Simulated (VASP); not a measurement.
Crystal: PbS.

```
Pb S
1.0
     0.00000    2.98723    2.98723
     2.98723    0.00000    2.98723
     2.98723    2.98723    0.00000
Pb S
1 1
Cartesian
  0.0000 0.0000 0.0000
  2.9872 2.9872 2.9872
```

Base run:

```yaml
Program: VASP 6.6.1
Functional: PBE
Potentials_or_basis: VASP PAW PBE potentials, release 64 (Pb_d, S)
Cutoff: 500 eV
k_mesh: 6 × 6 × 6
Occupations: gaussian, width 0.01 eV
Spin: no spin polarisation
```

Its results: band gap on the k mesh 0.44 eV; pressure 0.8 GPa.

Q: The run is repeated on the same cell with these changes: functional from PBE to HSE06; cutoff from 500 eV to 400 eV; k mesh from 6 × 6 × 6 to 4 × 4 × 4. What comes out?

A: Band gap on the k mesh 0.89 eV; pressure -0.1 GPa.

Several settings changed at once.

Caveats: some runs use coarse meshes; spin-orbit coupling is left out, which moves the levels of the heavy elements; the PAW data sets were made with another functional, which shifts forces and pressure a little (at least some runs).

A k mesh can miss the band edges.

Wall-clock times with 2 atoms in the input: PBE single point, 7.8 s; HSE06 single point, 4.6 min. They ran on one MPI rank of Intel Xeon 8481C. Launch command: `mpirun -np 1 vasp_std > vasp.out`. The times give a sense of scale, and aren't a controlled comparison. The hosts were shared with other jobs, which can slow a run.
